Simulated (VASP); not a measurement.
Input of a VASP 6.6.1 run:

INCAR

```
  PREC = Accurate
  ENCUT = 500
  EDIFF = 1E-6
  ISMEAR = 0
  SIGMA = 0.05
  LREAL = F
  LASPH = T
  NELM = 200
  ALGO = Normal
  ISIF = 2
  LWAVE = F
  LCHARG = F
  ISPIN = 2
  MAGMOM = 0.05 0.05 0 0 0 0
  LORBIT = 11
  LMAXMIX = 4
  NBANDS = 39
  GGA_COMPAT = F
```

The input KPOINTS:

```
Automatic mesh
0
Gamma
  8 8 2
```

POSCAR

```
MoSe2
1.0
    3.2598189614      0.0000000000      0.0000000000
   -1.6299094807      2.8230860323      0.0000000000
    0.0000000000      0.0000000000     13.0142377157
Mo Se
2 4
Direct
    0.3333333333      0.6666666667      0.2500000000
    0.6666666667      0.3333333333      0.7500000000
    0.3333333333      0.6666666667      0.6228184838
    0.6666666667      0.3333333333      0.1228184838
    0.3333333333      0.6666666667      0.8771815162
    0.6666666667      0.3333333333      0.3771815162
```

Potentials or basis: VASP PAW LDA potentials, release 64 (Mo_sv, Se).

Run with:

```sh
$ cat potpaw_LDA.64/Mo_sv/POTCAR potpaw_LDA.64/Se/POTCAR > POTCAR
$ mpirun -np 1 vasp_std > vasp.out
```

**Question.** Estimate the pressure.

**Answer.** -0.4 GPa.

**Question.** Estimate the band gap on the k mesh.

**Answer.** 0.93 eV (least direct gap 1.72 eV).

**Question.** Predict the largest force.

**Answer.** 0.077 eV/Å.

**Question.** Predict the net moment.

**Answer.** 0.00 μB per cell.

Stress tensor (GPa, compression positive):
```
-0.54  0.00  0.00
 0.00 -0.54  0.00
 0.00  0.00 -0.27
```

A k mesh can miss the band edges.

The LDA single point behind this (6 atoms in its input) needed 4.6 min of wall time on one MPI rank of virtual AMD Turin. The host was shared with other jobs.
